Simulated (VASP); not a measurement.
Write the native input for VASP 6.6.1 that does the following.

| Item | Value |
| --- | --- |
| Task | single point |
| Functional | PBE |
| Potentials or basis | VASP PAW PBE potentials, release 64 (Fe) |
| Cutoff | 600 eV |
| k mesh | 2 × 2 × 2 |
| Occupations | fermi-dirac, width 0.272114 eV |
| Spin | non-collinear spin, typed start |
| Starting moments | [[0.0, 0.0, 2.0], [0.894, 0.0, 1.789]] μB |
| Dipole correction | no |
| Further INCAR settings | ALGO = Normal; EDIFF = 1e-06; NBANDS = 28 |

The structure of Fe lies in POSCAR:

```
Fe
1.0
    2.8660000000      0.0000000000      0.0000000000
    0.0000000000      2.8660000000      0.0000000000
    0.0000000000      0.0000000000      2.8660000000
Fe
2
Direct
    0.0034891835      0.0000000000      0.0000000000
    0.5200000000      0.5000000000      0.5000000000
```

The input as run:

INCAR

```
  PREC = Accurate
  ENCUT = 600
  EDIFF = 1E-6
  ISMEAR = -1
  SIGMA = 0.27211386245988
  LREAL = False
  LASPH = True
  NELM = 200
  ALGO = Normal
  ISIF = 2
  LWAVE = False
  LCHARG = False
  LNONCOLLINEAR = True
  MAGMOM = 0 0 2 0.894 0 1.789
  LORBIT = 11
  LMAXMIX = 4
  GGA = PE
  NBANDS = 28
  GGA_COMPAT = False
```

KPOINTS

```
Automatic mesh
0
Gamma
  2 2 2
```

Potentials or basis: VASP PAW PBE potentials, release 64 (Fe).

Run with:

```sh
$ cat potpaw_PBE.64/Fe/POTCAR > POTCAR
$ mpirun -np 1 vasp_ncl > vasp.out
```

It gave:

```
Pressure                                              : 9.0 GPa
Largest force                                         : 0.165 eV/Å
Band gap on the k mesh                                : zero (bands 16 and 17 overlap by 0.61 eV)
Net moment                                            : 4.17 μB per cell
Valence electrons inside the program's atomic spheres : Fe 7.21
```

Caveat: the k points lie up to 1.10 Å⁻¹ apart, too coarse for converged energies and pressures of a metal; so wide a smearing shifts energies and pressures.

Run time: 69 s on 1 thread of Intel Xeon 8481C (shared host), peak memory 0.2 GiB.
